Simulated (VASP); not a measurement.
# In3B2H3 (P-62m) in VASP: relaxation of cell and atoms with PBE

Aim: the relaxation of cell and atoms of In3B2H3 with PBE.

Program: VASP 6.6.1. These are calculated values, not measurements. Logs are shortened: lines on timing, memory, paths and dates and some standing lists are left out, and cuts for length are marked.

**1. The cell of the first run**

It takes space group P-62m (No. 189, hexagonal). The conventional cell has a = 6.722 Å, b = 6.722 Å, c = 2.838 Å, α = 90.00°, β = 90.00°, γ = 120.00°. In (site symmetry m2m) has 4 B at 2.46 Å and 6 H at 2.71 to 2.83 Å and 2 In at 2.84 Å within 3.3 Å. B (site symmetry -6) has 6 In at 2.46 Å and 3 H at 2.63 Å and 2 B at 2.84 Å within 3.3 Å. Within 3.5 Å of H (site symmetry m2m) lie 2 B at 2.63 Å and 6 In at 2.71 to 2.83 Å and 4 H at 2.76 to 2.84 Å.

The cell was generated, and may not be a known phase.

**2. Relaxation of cell and atoms, PBE**

Contents of INCAR:

```
PREC = Accurate
ENCUT = 500
EDIFF = 1E-7
ISMEAR = 0
SIGMA = 0.15
LREAL = F
LASPH = T
NELM = 120
ALGO = Normal
ISIF = 3
LWAVE = F
LCHARG = F
GGA = PE
IBRION = 2
NSW = 36
EDIFFG = -0.08
GGA_COMPAT = F
NELMIN = 4
```

Contents of KPOINTS:

```
regular mesh
0
Gamma
  2 2 4
```

Contents of POSCAR:

```
In3B2H3
1.0
    6.7220012200      0.0000000000      0.0000000000
   -3.3610006100      5.8214238200      0.0000000000
    0.0000000000      0.0000000000      2.8379620800
In B H
3 2 3
Direct
    0.4189251100      0.0000000000      0.5000000000
    0.5810748900      0.5810748900      0.5000000000
    0.0000000000      0.4189251100      0.5000000000
    0.3333333300      0.6666666700      0.0000000000
    0.6666666700      0.3333333300      0.0000000000
    0.7632660300      0.0000000000      0.0000000000
    0.2367339700      0.2367339700      0.0000000000
    0.0000000000      0.7632660300      0.0000000000
```

Potentials or basis: VASP PAW PBE potentials, release 64 (In_d, B, H).

Command:

```bash
cat potpaw_PBE.64/In_d/POTCAR potpaw_PBE.64/B/POTCAR potpaw_PBE.64/H/POTCAR > POTCAR
mpirun -np 1 vasp_std > vasp.out
```

OUTCAR:

```text
PREC = Accurate
   ENCUT = 500
   EDIFF = 1E-7
   ISMEAR = 0
   LREAL = F
   LASPH = T
   NELM = 120
   ISIF = 3
   GGA = PE
   IBRION = 2
   NSW = 36
   EDIFFG = -0.08
   NELMIN = 4

 ion  position               nearest neighbor table
   1  0.419  0.000  0.500-   4 2.46   4 2.46   5 2.46   5 2.46   2 3.49   3 3.49   2 3.49   3 3.49

   2  0.581  0.581  0.500-   5 2.46   5 2.46   4 2.46   4 2.46   1 3.49   1 3.49   3 3.49   3 3.49

   3  0.000  0.419  0.500-   5 2.46   5 2.46   4 2.46   4 2.46   1 3.49   1 3.49   2 3.49   2 3.49

   4  0.333  0.667  0.000-   1 2.46   1 2.46   3 2.46   3 2.46   2 2.46   2 2.46
   5  0.667  0.333  0.000-   3 2.46   3 2.46   1 2.46   1 2.46   2 2.46   2 2.46
   6  0.763  0.000  0.000-
   7  0.237  0.237  0.000-
   8  0.000  0.763  0.000-

  LATTYP: Found a hexagonal cell.
 ALAT       =     6.7220012200
 C/A-ratio  =     0.4221900573

  Lattice vectors:

 A1 = (   6.7220012200,   0.0000000000,   0.0000000000)
 A2 = (  -3.3610006100,   5.8214238200,   0.0000000000)
 A3 = (   0.0000000000,   0.0000000000,   2.8379620800)

Analysis of symmetry for initial positions (statically):
=====================================================================
 Subroutine PRICEL returns:
 Original cell was already a primitive cell.

 Routine SETGRP: Setting up the symmetry group for a
 hexagonal supercell.

 Subroutine GETGRP returns: Found 12 space group operations
 (whereof 12 operations were pure point group operations)
 out of a pool of 24 trial point group operations.

The static configuration has the point symmetry D_3h.

Analysis of symmetry for dynamics (positions and initial velocities):
=====================================================================
 Subroutine PRICEL returns:
 Original cell was already a primitive cell.

 Routine SETGRP: Setting up the symmetry group for a
 hexagonal supercell.

 Subroutine GETGRP returns: Found 12 space group operations
 (whereof 12 operations were pure point group operations)
 out of a pool of 24 trial point group operations.

The dynamic configuration has the point symmetry D_3h.

 Subroutine INISYM returns: Found 12 space group operations
 (whereof 12 operations are pure point group operations),
 and found     1 'primitive' translations

----------------------------------------------------------------------------------------

                                     Primitive cell

  volume of cell :     111.0540

  direct lattice vectors                    reciprocal lattice vectors
     6.722001220  0.000000000  0.000000000     0.148765221  0.085889641  0.000000000
    -3.361000610  5.821423820  0.000000000     0.000000000  0.171779281  0.000000000
     0.000000000  0.000000000  2.837962080     0.000000000  0.000000000  0.352365526

  length of vectors
     6.722001220  6.722001219  2.837962080     0.171779281  0.171779281  0.352365526

  position of ions in fractional coordinates (direct lattice)
     0.418925110  0.000000000  0.500000000
     0.581074890  0.581074890  0.500000000
     0.000000000  0.418925110  0.500000000
     0.333333330  0.666666670  0.000000000
     0.666666670  0.333333330  0.000000000
     0.763266030  0.000000000  0.000000000
     0.236733970  0.236733970  0.000000000
     0.000000000  0.763266030  0.000000000

  ion indices of the primitive-cell ions
   primitive index   ion index
                 1           1
                 2           2
                 3           3
                 4           4
                 5           5
                 6           6
                 7           7
                 8           8

----------------------------------------------------------------------------------------

 KPOINTS: regular mesh

Automatic generation of k-mesh.
 Grid dimensions read from file:
 generate k-points for:    2    2    4

 Generating k-lattice:

  Cartesian coordinates                     Fractional coordinates (reciprocal lattice)
     0.074382611  0.042944820  0.000000000     0.500000000  0.000000000  0.000000000
     0.000000000  0.085889641  0.000000000     0.000000000  0.500000000  0.000000000
     0.000000000  0.000000000  0.088091381     0.000000000  0.000000000  0.250000000

  Length of vectors
     0.085889641  0.085889641  0.088091381

  Shift w.r.t. Gamma in fractional coordinates (k-lattice)
     0.000000000  0.000000000  0.000000000

 Subroutine IBZKPT returns following result:
 ===========================================

 Found      6 irreducible k-points:

 Following reciprocal coordinates:
            Coordinates               Weight
  0.000000  0.000000  0.000000      1.000000
  0.500000  0.000000  0.000000      3.000000
  0.000000  0.000000  0.250000      2.000000
  0.500000  0.000000  0.250000      6.000000
  0.000000  0.000000  0.500000      1.000000
  0.500000  0.000000  0.500000      3.000000
   k-points           NKPTS =      6   k-points in BZ     NKDIM =      6   number of bands    NBANDS=     29
   number of dos      NEDOS =    301   number of ions     NIONS =      8
   total plane-waves  NPLWV =  60000
   dimension x,y,z NGX =    50 NGY =   50 NGZ =   24
   dimension x,y,z NGXF=   100 NGYF=  100 NGZF=   48
   ions per type =               3   2   3
   NGX,Y,Z   is equivalent  to a cutoff of  12.37, 12.37, 14.06 a.u.
   NGXF,Y,Z  is equivalent  to a cutoff of  24.73, 24.73, 28.12 a.u.
 SYSTEM =  unknown system
   PREC   = accura    normal or accurate (medium, high low for compatibility)
   ISTART =      0    job   : 0-new  1-cont  2-samecut
   ICHARG =      2    charge: 1-file 2-atom 10-const
   ISPIN  =      1    spin polarized calculation?
   LNONCOLLINEAR =      F non collinear calculations
   LSORBIT =      F    spin-orbit coupling
   LASPH  =      T    aspherical Exc in radial PAW
   ENCUT  =  500.0 eV  36.75 Ry    6.06 a.u.  12.26 12.26  5.17*2*pi/ulx,y,z
   NELM   =    120;   NELMIN=  4; NELMDL= -5     # of ELM steps
   EDIFF  = 0.1E-06   stopping-criterion for ELM
   LREAL  =      F    real-space projection
   EDIFFG = -.8E-01   stopping-criterion for IOM
   NSW    =     36    number of steps for IOM
   IBRION =      2    ionic relax: 0-MD 1-quasi-New 2-CG
   NFREE  =      1    steps in history (QN), initial steepest desc. (CG)
   ISIF   =      3    stress and relaxation
   ISYM   =      2    0-nonsym 1-usesym 2-fastsym
   POTIM  = 0.5000    time-step for ionic-motion
   TEBEG  =    0.0;   TEEND  =   0.0 temperature during run
   PSTRESS=    0.0 pullay stress
   NELECT =      48.0000    total number of electrons
   NUPDOWN=      -1.0000    fix difference up-down
   EMIN   =  10.00;   EMAX   =-10.00  energy-range for DOS
   EFERMI =   0.00;   METHOD = LEGACY
   ISMEAR =     0;   SIGMA  =   0.15  broadening in eV -4-tet -1-fermi 0-gaus
   EFERMI_NEDOS =   21; number of points for ismear=-14 and -15
   IALGO  =     38    algorithm
   IMIX   =      4    mixing-type and parameters
     AMIX     =   0.40;   BMIX     =  1.00
     AMIX_MAG =   1.60;   BMIX_MAG =  1.00
  volume/ion in A,a.u.               =      13.88        93.68
  Fermi-wavevector in a.u.,A,eV,Ry     =   1.237781  2.339067 20.845507  1.532102
  Thomas-Fermi vector in A             =   2.372334
   LORBIT       =      0    0 simple, 1 ext, 2 COOP (PROOUT), +10 PAW based schemes
   GGA     = PE    functional components
   LHFCALC =     F    Hartree Fock is set to
   AEXX    =    0.0000 exact exchange contribution
   IVDW    =     0    specifies the selected vdW correction
   LEPSILON=     F    determine dielectric tensor
   LRPA    =     F    only Hartree local field effects (RPA)
 conjugate gradient relaxation of ions
 non-spin polarized calculation
 Gauss-broadening in eV      SIGMA  =   0.15
  energy-cutoff  :      500.00
  volume of cell :      111.05
 maximum number of plane-waves:      2842
 NGX is ok and might be reduce to    50

--------------------------------------- Ionic step        1  -------------------------------------------

 number of electron      48.0000006 magnetization

 Free energy of the ion-electron system (eV)
  ---------------------------------------------------
  ext. energy  EPLUGINS =         0.00000000
  ---------------------------------------------------
  free energy    TOTEN  =       -21.13183255 eV

  energy without entropy =      -21.08697504  energy(sigma->0) =      -21.10940380

------------------------ aborting loop because EDIFF is reached ----------------------------------------

  FORCE on cell =-STRESS in cart. coord.  units (eV):
  Direction    XX          YY          ZZ          XY          YZ          ZX
  --------------------------------------------------------------------------------------
  -------------------------------------------------------------------------------------
  Total       -2.0974723     -2.0974723     14.7293506      0.0000000      0.0000000      0.0000000
  in kB      -30.2602436    -30.2602436    212.5004182      0.0000000      0.0000000      0.0000000
  external PRESSURE =      50.6599770 kB  Pullay stress =       0.0000000 kB
[... 107 lines left out ...]
  FREE ENERGIE OF THE ION-ELECTRON SYSTEM (eV)
  ---------------------------------------------------
  free  energy   TOTEN  =       -22.1421274000 eV

  energy  without entropy=      -22.1161015701  energy(sigma->0) =      -22.12911449

 E-fermi :   4.6871     XC(G=0):  -9.9507

 val. band max:        4.6040655070   @ k =   0.5000   0.0000   0.2500
 cond. band min:       4.7948755330   @ k =   0.0000   0.0000   0.2500
 fundamental gap:      0.1908100260
 Fermi energy:         4.6871127868

 k-point     1 :       0.0000    0.0000    0.0000
  band No.  band energies     occupation
      1      -9.3696      2.00000
      2      -9.2982      2.00000
      3      -9.2982      2.00000
      4      -9.2587      2.00000
      5      -9.1924      2.00000
      6      -9.1924      2.00000
[... 181 lines left out ...]
     28       7.1285      0.00000
     29       7.2612      0.00000

[... ionic steps 4 to 15 ...]

--------------------------------------- Ionic step       16  -------------------------------------------

 number of electron      48.0000002 magnetization

------------------------ aborting loop because EDIFF is reached ----------------------------------------

  FORCE on cell =-STRESS in cart. coord.  units (eV):
  Direction    XX          YY          ZZ          XY          YZ          ZX
  --------------------------------------------------------------------------------------
  -------------------------------------------------------------------------------------
  Total       -0.6289241     -0.6289241      5.3082634      0.0000000     -0.0000000     -0.0000000
  in kB       -9.8479288     -9.8479288     83.1187666      0.0000000     -0.0000000     -0.0000000
  external PRESSURE =      21.1409697 kB  Pullay stress =       0.0000000 kB
[... 69 lines left out ...]
  energy  without entropy=      -22.7621448240  energy(sigma->0) =      -22.77450527

--------------------------------------- Ionic step       18  -------------------------------------------

 number of electron      48.0000015 magnetization

 Free energy of the ion-electron system (eV)
  ---------------------------------------------------
  ext. energy  EPLUGINS =         0.00000000
  ---------------------------------------------------
  free energy    TOTEN  =       -22.78988245 eV

  energy without entropy =      -22.76536183  energy(sigma->0) =      -22.77762214

 E-fermi :   5.9221     XC(G=0): -10.4847

 val. band max:        5.7854113441   @ k =   0.5000   0.0000   0.2500
 cond. band min:       6.2421118772   @ k =   0.5000   0.0000   0.0000
 fundamental gap:      0.4567005330
 Fermi energy:         5.9221043662

 k-point     1 :       0.0000    0.0000    0.0000
  band No.  band energies     occupation
      1      -8.2889      2.00000
      2      -8.2102      2.00000
      3      -8.2102      2.00000
      4      -8.0525      2.00000
      5      -8.0525      2.00000
      6      -8.0468      2.00000
[... 216 lines left out ...]
  FREE ENERGIE OF THE ION-ELECTRON SYSTEM (eV)
  ---------------------------------------------------
  free  energy   TOTEN  =       -22.7898824496 eV

  energy  without entropy=      -22.7653618343  energy(sigma->0) =      -22.77762214

 reached required accuracy - stopping structural energy minimisation
```

Run time: 6.4 min. Hardware: 1 thread of Intel Xeon 8481C, shared host; peak memory 0.25 GiB.

Results:

- Free energy: -22.7899 eV
- Relaxed volume: 13.22 Å³/atom
- Relaxed cell: a = 6.198 Å, b = 6.198 Å, c = 3.179 Å, α = 90.00°, β = 90.00°, γ = 120.00°
- Space group after relaxing (to 0.1 Å): P-62m (No. 189)
- Energy gained by relaxing: 207.3 meV/atom
- Ionic steps: 18
- Pressure after relaxing: -0.7 GPa
- Largest force after relaxing: 0.037 eV/Å
- Band gap on the k mesh: zero (bands 24 and 25 overlap by 3.28 eV)

Forces on the atoms (eV/Å):
```
In  -0.037  0.000  0.000
In   0.019  0.032  0.000
In   0.019 -0.032  0.000
B    0.000  0.000  0.000
B    0.000  0.000  0.000
H    0.011  0.000  0.000
H   -0.005 -0.009  0.000
H   -0.005  0.009  0.000
```

Stress tensor (GPa, compression positive):
```
-0.97  0.00  0.00
 0.00 -0.97  0.00
 0.00  0.00 -0.13
```

Step by step:
```
step  energy change (eV)  largest force (eV/Å)  pressure (GPa)  volume (Å³)
   1              0.0000                0.4774            5.07       111.05
   2             -0.8852                0.2663           -0.79       117.88
   3             -1.0103                0.2467           -3.59       121.94
   4             -1.0149                0.2491           -3.20       121.25
   5             -1.1170                0.3490           -1.34       116.31
   6             -1.1330                0.4295           -0.10       113.64
   7             -1.1804                0.4680            0.36       112.33
   8             -1.2888                0.5282            1.96       108.42
   9             -1.2470                0.5448            5.67       100.82
  10             -1.3131                0.5311            3.82       104.67
  11             -1.3245                0.5226            3.78       104.55
  12             -1.3574                0.4935            3.67       104.20
  13             -1.4148                0.4215            3.46       103.48
  14             -1.4850                0.2140            3.08       102.07
  15             -1.4912                0.0855            2.94       101.37
  16             -1.5544                0.0621            2.11       102.32
  17             -1.6550                0.0363           -0.24       105.17
  18             -1.6580                0.0370           -0.69       105.76
```

Final structure:
```xyz
8
Lattice="6.1979 0.0000 0.0000 -3.0989 5.3675 0.0000 0.0000 0.0000 3.1792" Properties=species:S:1:pos:R:3 pbc="T T T"
In    2.1045    0.0000    1.5896
In    2.0467    3.5450    1.5896
In   -1.0522    1.8225    1.5896
B     0.0000    3.5783    0.0000
B     3.0989    1.7892    0.0000
H     4.5290    0.0000    0.0000
H     0.8344    1.4453    0.0000
H    -2.2645    3.9223    0.0000
```

Caveat: the k points lie up to 0.59 Å⁻¹ apart in the final cell, too coarse for converged energies and pressures of a metal; spin-orbit coupling is left out, which moves the levels of the heavy elements; the relaxation stopped at a loose force limit of 0.08 eV/Å, so its end isn't a converged minimum.

The gap in the log of VASP goes by the Fermi energy; the results here count the filled bands.